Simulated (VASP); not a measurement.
# CdS (Fm-3m) in VASP: dielectric tensor with PBEsol+D3(BJ)

Aim: the dielectric tensor of CdS with PBEsol+D3(BJ).

All numbers are computed with VASP 6.6.1; they aren't measurements. Logs are shortened: lines on timing, memory, paths and dates and some standing lists are left out, and cuts for length are marked.

### 1 The cell of the first run

It takes space group Fm-3m (No. 225, cubic). The conventional cell has a = 5.506 Å, b = 5.506 Å, c = 5.506 Å, α = 90.00°, β = 90.00°, γ = 90.00°. Cd (site symmetry m-3m) has 6 S at 2.75 Å within 3.6 Å. S (site symmetry m-3m) has 6 Cd at 2.75 Å within 3.6 Å.

### 2 Dielectric tensor, PBEsol+D3(BJ)

File INCAR:

```
SYSTEM = CdS
PREC = Accurate ; ENCUT = 400
EDIFF = 1E-8 ; ISMEAR = 0
SIGMA = 0.01 ; LREAL = .False.
LASPH = .True. ; NELM = 120
ALGO = Normal ; ISIF = 2
LWAVE = .False. ; LCHARG = .False.
GGA = PS ; IVDW = 12
LEPSILON = .True. ; ISYM = -1
GGA_COMPAT = .False.
```

File KPOINTS:

```
explicit points
32
Reciprocal
  0.12500000   0.12500000   0.12500000 2
  0.12500000   0.12500000   0.37500000 2
  0.12500000   0.12500000   0.62500000 2
  0.12500000   0.12500000   0.87500000 2
  0.12500000   0.37500000   0.12500000 2
  0.12500000   0.37500000   0.37500000 2
  0.12500000   0.37500000   0.62500000 2
  0.12500000   0.37500000   0.87500000 2
  0.12500000   0.62500000   0.12500000 2
  0.12500000   0.62500000   0.37500000 2
  0.12500000   0.62500000   0.62500000 2
  0.12500000   0.62500000   0.87500000 2
  0.12500000   0.87500000   0.12500000 2
  0.12500000   0.87500000   0.37500000 2
  0.12500000   0.87500000   0.62500000 2
  0.12500000   0.87500000   0.87500000 2
  0.37500000   0.12500000   0.12500000 2
  0.37500000   0.12500000   0.37500000 2
  0.37500000   0.12500000   0.62500000 2
  0.37500000   0.12500000   0.87500000 2
  0.37500000   0.37500000   0.12500000 2
  0.37500000   0.37500000   0.37500000 2
  0.37500000   0.37500000   0.62500000 2
  0.37500000   0.37500000   0.87500000 2
  0.37500000   0.62500000   0.12500000 2
  0.37500000   0.62500000   0.37500000 2
  0.37500000   0.62500000   0.62500000 2
  0.37500000   0.62500000   0.87500000 2
  0.37500000   0.87500000   0.12500000 2
  0.37500000   0.87500000   0.37500000 2
  0.37500000   0.87500000   0.62500000 2
  0.37500000   0.87500000   0.87500000 2
```

File POSCAR:

```
CdS
1.0
    0.0000000000      2.7532440000      2.7532440000
    2.7532440000      0.0000000000      2.7532440000
    2.7532440000      2.7532440000      0.0000000000
Cd S
1 1
Direct
    0.0000000000      0.0000000000      0.0000000000
    0.5000000000      0.5000000000      0.5000000000
```

Potentials or basis: VASP PAW PBE potentials, release 64 (Cd, S).

The run is started by

```
$ cat potpaw_PBE.64/Cd/POTCAR potpaw_PBE.64/S/POTCAR > POTCAR
$ mpirun -np 1 vasp_std > vasp.out
```

OUTCAR:

```text
SYSTEM = CdS
   PREC = Accurate
   ENCUT = 400
   EDIFF = 1E-8
   ISMEAR = 0
   LREAL = .False.
   LASPH = .True.
   NELM = 120
   ISIF = 2
   GGA = PS
   IVDW = 12
   LEPSILON = .True.
   ISYM = -1
 IVDW          = 12

 ion  position               nearest neighbor table
   1  0.000  0.000  0.000-   2 2.75   2 2.75   2 2.75   2 2.75   2 2.75   2 2.75
   2  0.500  0.500  0.500-   1 2.75   1 2.75   1 2.75   1 2.75   1 2.75   1 2.75

IMPORTANT INFORMATION: All symmetrisations will be switched off!
NOSYMM: (Re-)initialisation of all symmetry stuff for point group C_1.

----------------------------------------------------------------------------------------

                                     Primitive cell

  volume of cell :      41.7411

  direct lattice vectors                    reciprocal lattice vectors
     0.000000000  2.753244000  2.753244000    -0.181603955  0.181603955  0.181603955
     2.753244000  0.000000000  2.753244000     0.181603955 -0.181603955  0.181603955
     2.753244000  2.753244000  0.000000000     0.181603955  0.181603955 -0.181603955

  length of vectors
     3.893675005  3.893675005  3.893675005     0.314547277  0.314547277  0.314547277

  position of ions in fractional coordinates (direct lattice)
     0.000000000  0.000000000  0.000000000
     0.500000000  0.500000000  0.500000000

  ion indices of the primitive-cell ions
   primitive index   ion index
                 1           1
                 2           2

----------------------------------------------------------------------------------------

 KPOINTS: explicit points

Read explicit list of k-points.

 Found     32 k-points:

 Following reciprocal coordinates:
            Coordinates               Weight
  0.125000  0.125000  0.125000      0.031250
  0.125000  0.125000  0.375000      0.031250
  0.125000  0.125000  0.625000      0.031250
  0.125000  0.125000  0.875000      0.031250
  0.125000  0.375000  0.125000      0.031250
  0.125000  0.375000  0.375000      0.031250
[... 16 lines left out ...]
  0.375000  0.375000  0.625000      0.031250
  0.375000  0.375000  0.875000      0.031250
 [... further k-points ...]
   k-points           NKPTS =     32   k-points in BZ     NKDIM =     32   number of bands    NBANDS=     13
   number of dos      NEDOS =    301   number of ions     NIONS =      2
   total plane-waves  NPLWV =  21952
   dimension x,y,z NGX =    28 NGY =   28 NGZ =   28
   dimension x,y,z NGXF=    56 NGYF=   56 NGZF=   56
   ions per type =               1   1
   NGX,Y,Z   is equivalent  to a cutoff of  11.95, 11.95, 11.95 a.u.
   NGXF,Y,Z  is equivalent  to a cutoff of  23.91, 23.91, 23.91 a.u.
 SYSTEM =  CdS
   PREC   = accura    normal or accurate (medium, high low for compatibility)
   ISTART =      0    job   : 0-new  1-cont  2-samecut
   ICHARG =      2    charge: 1-file 2-atom 10-const
   ISPIN  =      1    spin polarized calculation?
   LNONCOLLINEAR =      F non collinear calculations
   LSORBIT =      F    spin-orbit coupling
   LASPH  =      T    aspherical Exc in radial PAW
   ENCUT  =  400.0 eV  29.40 Ry    5.42 a.u.   6.35  6.35  6.35*2*pi/ulx,y,z
   NELM   =    120;   NELMIN=  2; NELMDL= -5     # of ELM steps
   EDIFF  = 0.1E-07   stopping-criterion for ELM
   LREAL  =      F    real-space projection
   EDIFFG = 0.1E-06   stopping-criterion for IOM
   NSW    =      0    number of steps for IOM
   IBRION =     -1    ionic relax: 0-MD 1-quasi-New 2-CG
   NFREE  =      0    steps in history (QN), initial steepest desc. (CG)
   ISIF   =      2    stress and relaxation
   ISYM   =     -1    0-nonsym 1-usesym 2-fastsym
   POTIM  = 0.5000    time-step for ionic-motion
   TEBEG  =    0.0;   TEEND  =   0.0 temperature during run
   PSTRESS=    0.0 pullay stress
   NELECT =      18.0000    total number of electrons
   NUPDOWN=      -1.0000    fix difference up-down
   EMIN   =  10.00;   EMAX   =-10.00  energy-range for DOS
   EFERMI =   0.00;   METHOD = LEGACY
   ISMEAR =     0;   SIGMA  =   0.01  broadening in eV -4-tet -1-fermi 0-gaus
   EFERMI_NEDOS =   21; number of points for ismear=-14 and -15
   IALGO  =     38    algorithm
   IMIX   =      4    mixing-type and parameters
     AMIX     =   0.40;   BMIX     =  1.00
     AMIX_MAG =   1.60;   BMIX_MAG =  1.00
  volume/ion in A,a.u.               =      20.87       140.84
  Fermi-wavevector in a.u.,A,eV,Ry     =   1.236833  2.337275 20.813583  1.529755
  Thomas-Fermi vector in A             =   2.371425
   LORBIT       =      0    0 simple, 1 ext, 2 COOP (PROOUT), +10 PAW based schemes
   GGA     = PS    functional components
   LHFCALC =     F    Hartree Fock is set to
   AEXX    =    0.0000 exact exchange contribution
   IVDW    =    12    specifies the selected vdW correction
   LEPSILON=     T    determine dielectric tensor
   LRPA    =     F    only Hartree local field effects (RPA)
 non-spin polarized calculation
 Gauss-broadening in eV      SIGMA  =   0.01
  energy-cutoff  :      400.00
  volume of cell :       41.74
 maximum number of plane-waves:       765
 NGX is ok and might be reduce to    28

--------------------------------------- Ionic step        1  -------------------------------------------

 number of electron      17.9999990 magnetization

 E-fermi :   2.6538     XC(G=0): -10.5085

 val. band max:        2.6099739168   @ k =   0.1250   0.3750   0.1250
 cond. band min:       3.6105605724   @ k =   0.3750   0.8750   0.3750
 fundamental gap:      1.0005866556
 Fermi energy:         2.6538247407

 k-point     1 :       0.1250    0.1250    0.1250
  band No.  band energies     occupation
      1      -9.9356      2.00000
      2      -4.9794      2.00000
      3      -4.9794      2.00000
      4      -4.9531      2.00000
      5      -4.9064      2.00000
      6      -4.9064      2.00000
      7       0.7110      2.00000
      8       2.0033      2.00000
      9       2.0033      2.00000
     10       4.4974      0.00000
     11      10.5169      0.00000
     12      11.4108      0.00000
     13      11.4108      0.00000

 k-point     2 :       0.1250    0.1250    0.3750
  band No.  band energies     occupation
      1      -9.3785      2.00000
      2      -5.1557      2.00000
      3      -5.1096      2.00000
      4      -4.9948      2.00000
      5      -4.8276      2.00000
      6      -4.7642      2.00000
      7      -1.0869      2.00000
      8       1.3535      2.00000
      9       2.6100      2.00000
     10       6.6308      0.00000
     11       8.3113      0.00000
[... 339 lines left out ...]
 k-point    24 :       0.3750    0.3750    0.8750
  band No.  band energies     occupation
      1      -9.1499      2.00000
      2      -5.0671      2.00000
      3      -4.8914      2.00000
      4      -4.7327      2.00000
      5      -4.6854      2.00000
      6      -4.2617      2.00000
      7      -1.3042      2.00000
      8       0.1088      2.00000
      9       0.7800      2.00000
     10       3.6106      0.00000
     11       8.8030      0.00000
     12      11.4713      0.00000
     13      12.5254      0.00000

 [... further k-points ...]

  FORCE on cell =-STRESS in cart. coord.  units (eV):
  Direction    XX          YY          ZZ          XY          YZ          ZX
  --------------------------------------------------------------------------------------
  -------------------------------------------------------------------------------------
  Total      -1.80619    -1.80619    -1.80619    -0.07979    -0.07979    -0.07979
  in kB     -69.32811   -69.32809   -69.32810    -3.06254    -3.06254    -3.06254
  external pressure =      -69.33 kB  Pullay stress =        0.00 kB

 VOLUME and BASIS-vectors are now :
 -----------------------------------------------------------------------------
  energy-cutoff  :      400.00
  volume of cell :       41.74
      direct lattice vectors                 reciprocal lattice vectors
     0.000000000  2.753244000  2.753244000    -0.181603955  0.181603955  0.181603955
     2.753244000  0.000000000  2.753244000     0.181603955 -0.181603955  0.181603955
     2.753244000  2.753244000  0.000000000     0.181603955  0.181603955 -0.181603955

 POSITION                                       TOTAL-FORCE (eV/Angst)
 -----------------------------------------------------------------------------------
      0.00000      0.00000      0.00000         0.000000     -0.000000      0.000000
      2.75324      2.75324      2.75324        -0.000000      0.000000     -0.000000
 -----------------------------------------------------------------------------------
    total drift:                               -0.000000      0.000000     -0.000000

  FREE ENERGIE OF THE ION-ELECTRON SYSTEM (eV)
  ---------------------------------------------------
  free  energy   TOTEN  =        -7.2567177409 eV

  energy  without entropy=       -7.2567177409  energy(sigma->0) =       -7.25671774

 HEAD OF MICROSCOPIC STATIC DIELECTRIC TENSOR (INDEPENDENT PARTICLE, excluding Hartree and local field effects)
 ------------------------------------------------------
          10.171188    -1.738814    -1.738814
          -1.738814    10.171188    -1.738814
          -1.738814    -1.738814    10.171188
 ------------------------------------------------------

 Free energy of the ion-electron system (eV)
  ---------------------------------------------------
  ---------------------------------------------------
  free energy    TOTEN  =        -1.05869436 eV

  energy without entropy =       -1.05869436

------------------------ aborting loop because EDIFF is reached ----------------------------------------

 Edisp (eV)   -0.63925

 E8    (eV) :    -0.4022

--------------------------------------- Ionic step        2  -------------------------------------------

------------------------ aborting loop because EDIFF is reached ----------------------------------------

 Edisp (eV)   -0.63925

 E8    (eV) :    -0.4022

--------------------------------------- Ionic step        3  -------------------------------------------

 Free energy of the ion-electron system (eV)
  ---------------------------------------------------
  ---------------------------------------------------
  free energy    TOTEN  =        -1.05869447 eV

  energy without entropy =       -1.05869447

------------------------ aborting loop because EDIFF is reached ----------------------------------------

 Edisp (eV)   -0.63925

 E8    (eV) :    -0.4022

 PIEZOELECTRIC TENSOR FIELD DIRECTION 3  (e Angst)
 -----------------------------------------------------------------------------
    -0.00080 -0.00011 -0.00064           (  0.00000 -0.00000  0.00000)
    -0.00011 -0.00255  0.00160           ( -0.00000  0.00001  0.00004)
    -0.00064  0.00160  0.00078           (  0.00000  0.00004  0.00001)

 PIEZOELECTRIC TENSOR FIELD DIRECTION 3  (C/m^2)
 -----------------------------------------------------------------------------
    -0.00031 -0.00004 -0.00025
    -0.00004 -0.00098  0.00061
    -0.00024  0.00061  0.00030

 MACROSCOPIC STATIC DIELECTRIC TENSOR (including local field effects in DFT)
 ------------------------------------------------------
           9.721557    -1.723695    -1.723696
          -1.723696     9.721556    -1.723695
          -1.723696    -1.723695     9.721556
 ------------------------------------------------------

 PIEZOELECTRIC TENSOR (including local field effects)  for field in x, y, z        (e  Angst)
          XX          YY          ZZ          XY          YZ          ZX
  --------------------------------------------------------------------------------
  x     0.00115    -0.00011    -0.00011     0.00147    -0.00088     0.00147
  y    -0.00080     0.00078    -0.00255    -0.00064     0.00151    -0.00011
  z    -0.00080    -0.00255     0.00078    -0.00011     0.00160    -0.00064

 PIEZOELECTRIC TENSOR (including local field effects)  for field in x, y, z        (C/m^2)
          XX          YY          ZZ          XY          YZ          ZX
  --------------------------------------------------------------------------------
  x     0.00044    -0.00004    -0.00004     0.00056    -0.00034     0.00056
  y    -0.00031     0.00030    -0.00098    -0.00024     0.00058    -0.00004
  z    -0.00031    -0.00098     0.00030    -0.00004     0.00061    -0.00025

 BORN EFFECTIVE CHARGES (including local field effects) (in |e|, cummulative output)
 ---------------------------------------------------------------------------------
 ion    1
    1     3.02703    -0.30914    -0.30914
    2    -0.30914     3.02704    -0.30914
    3    -0.30914    -0.30914     3.02704
 ion    2
    1    -3.02703     0.30914     0.30914
    2     0.30914    -3.02704     0.30914
    3     0.30914     0.30914    -3.02704
```

Wall time 4.2 min (1 thread of Intel Xeon 8259CL, shared host); peak memory 0.19 GiB.

Results:

```
Band gap on the k mesh                  : 1.00 eV (least direct gap 2.49 eV)
Electronic dielectric tensor (diagonal) : 9.72
Born charges (mean of the diagonal)     : Cd +3.03; S -3.03 e
Dispersion energy per atom              : -0.320 eV
```

Electronic dielectric tensor:
```
 9.72 -1.72 -1.72
-1.72  9.72 -1.72
-1.72 -1.72  9.72
```

Born effective charge tensors (e):
atom 1, Cd
```
 3.03 -0.31 -0.31
-0.31  3.03 -0.31
-0.31 -0.31  3.03
```
atom 2, S
```
-3.03  0.31  0.31
 0.31 -3.03  0.31
 0.31  0.31 -3.03
```

Caveat: three body term missing; the PAW data sets were made with another functional, which shifts forces and pressure a little; a shifted mesh leaves out Γ, where band edges can lie.
